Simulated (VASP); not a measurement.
Write the native input for VASP 6.6.1 that does the following.

* Task: single point
* Functional: HSE06
* Potentials or basis: VASP PAW PBE potentials, release 64 (Mn_pv)
* Cutoff: 520 eV
* k mesh: 6 × 6 × 6
* Occupations: fermi-dirac, width 0.1 eV
* Spin: no spin polarisation
* Dipole correction: no
* Grid for exact exchange (PRECFOCK): Normal
* Further INCAR settings: ALGO = Normal; EDIFF = 1e-06; NBANDS = 12
* Share of exact exchange: 0.25
* Screening parameter: 0.2079 1/Å

The system is Mn.

```xyz
1
Lattice="0.0000 1.7730 1.7730 1.7730 0.0000 1.7730 1.7730 1.7730 0.0000" Properties=species:S:1:pos:R:3 pbc="T T T"
Mn    0.0000    0.0000    0.0000
```

This isn't the form of Mn at room conditions, which is a 58-atom cubic cell.

One way to write it, as run:

POSCAR

```
Mn
1.0
    0.0000000000      1.7730289567      1.7730289567
    1.7730289567      0.0000000000      1.7730289567
    1.7730289567      1.7730289567      0.0000000000
Mn
1
Direct
    0.0000000000      0.0000000000      0.0000000000
```

INCAR.step1

```
SYSTEM = Mn
PREC = Accurate
ENCUT = 520
EDIFF = 1E-5
ISMEAR = -1
SIGMA = 0.1
LREAL = .False.
LASPH = .True.
NELM = 80
ALGO = Normal
ISIF = 2
LWAVE = .True.
NBANDS = 12
GGA = PE
```

INCAR.step2

```
SYSTEM = Mn
PREC = Accurate
ENCUT = 520
EDIFF = 1E-6
ISMEAR = -1
SIGMA = 0.1
LREAL = .False.
LASPH = .True.
NELM = 80
ALGO = Normal
ISIF = 2
LWAVE = .False.
LCHARG = .True.
GGA = PE
LHFCALC = .True.
HFSCREEN = 0.2079
PRECFOCK = Normal
LELF = .True.
LVHAR = .True.
NBANDS = 12
ISTART = 1
```

KPOINTS

```
regular mesh
0
Gamma
  6 6 6
  0 0 0
```

Potentials or basis: VASP PAW PBE potentials, release 64 (Mn_pv).

The run is started by

```console
$ cat potpaw_PBE.64/Mn_pv/POTCAR > POTCAR
$ cp INCAR.step1 INCAR
$ mpirun -np 1 vasp_std > vasp.out
$ cp INCAR.step2 INCAR
$ mpirun -np 1 vasp_std > vasp.out
```

Results of the run:

- Pressure: -20.9 GPa
- Band gap on the k mesh: zero (an odd number of electrons rules out a gap without spin polarisation)

Caveat: the k points lie up to 0.51 Å⁻¹ apart, too coarse for converged energies and pressures of a metal; the PAW data sets were made with another functional, which shifts forces and pressure a little; the run has no spin polarisation.

It took 10 min on 1 thread of Intel(R) Xeon(R) Platinum 8259CL CPU @ 2.50GHz (Skylake/Cascade Lake), with other jobs on the host, peak memory 0.23 GiB.
